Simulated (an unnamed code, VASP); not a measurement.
**AlPt in VASP and in the unnamed code**

```
Al Pt
1.0
     4.86850    0.00000    0.00000
     0.00000    4.86850    0.00000
     0.00000    0.00000    4.86850
Al Pt
4 4
Direct
  0.84417 0.84417 0.84417
  0.65583 0.15583 0.34417
  0.34417 0.65583 0.15583
  0.15583 0.34417 0.65583
  0.15398 0.15398 0.15398
  0.34602 0.84602 0.65398
  0.65398 0.34602 0.84602
  0.84602 0.65398 0.34602
```

Alike in both runs: functional PBEsol; k mesh 8 × 8 × 8; occupations gaussian, width 0.1 eV; no spin polarisation.

The unnamed code relaxed the structure, and its values are those at the end. VASP's run is a single point on that final structure, the one shown.

|  | VASP | unnamed code |
| --- | --- | --- |
| version | VASP 6.6.1 | unnamed code |
| potentials or method | VASP PAW PBE potentials, release 64 (Al, Pt) | scalar-relativistic, plane waves, PAW |
| plane-wave cutoff (eV) | 520 | 420 |
| valence electrons in the cell | 52 | 84 |

```csv
,VASP,unnamed code,unnamed code less VASP
gap on the k mesh at the Fermi level (eV),none,none,-
pressure (GPa),-0.1,0.0,+0.11
```

VASP's potentials were made for PBE, not for PBEsol. A gap of «none» marks a metal or a gap that the smearing closes. With one functional, cell and mesh, what is left measures potentials, basis and numerics. VASP's potentials hold 52 valence electrons a cell and the unnamed code's 84, so a difference there can come from the potentials and not from the codes.

Spin-orbit coupling is off throughout.

Run times:

|  | VASP | unnamed code |
| --- | --- | --- |
| wall time | not given | 124 s |
| run on | 1 core | 2 threads |
| processor | Intel Xeon 6975P-C (Granite Rapids) | Arm Neoverse N1 |
| launch command | `mpirun -np 1 vasp_std > vasp.out` | `dft run input.yaml --threads 2 --pin off --max-ram 5120MiB --backend cpu --events-out ev --progress --plain --runs-dir out` |

Each time is that of a single run on a host shared with other jobs, which can slow it. The unnamed code's time covers its whole relaxation, of 5 steps. The unnamed code was a development build.
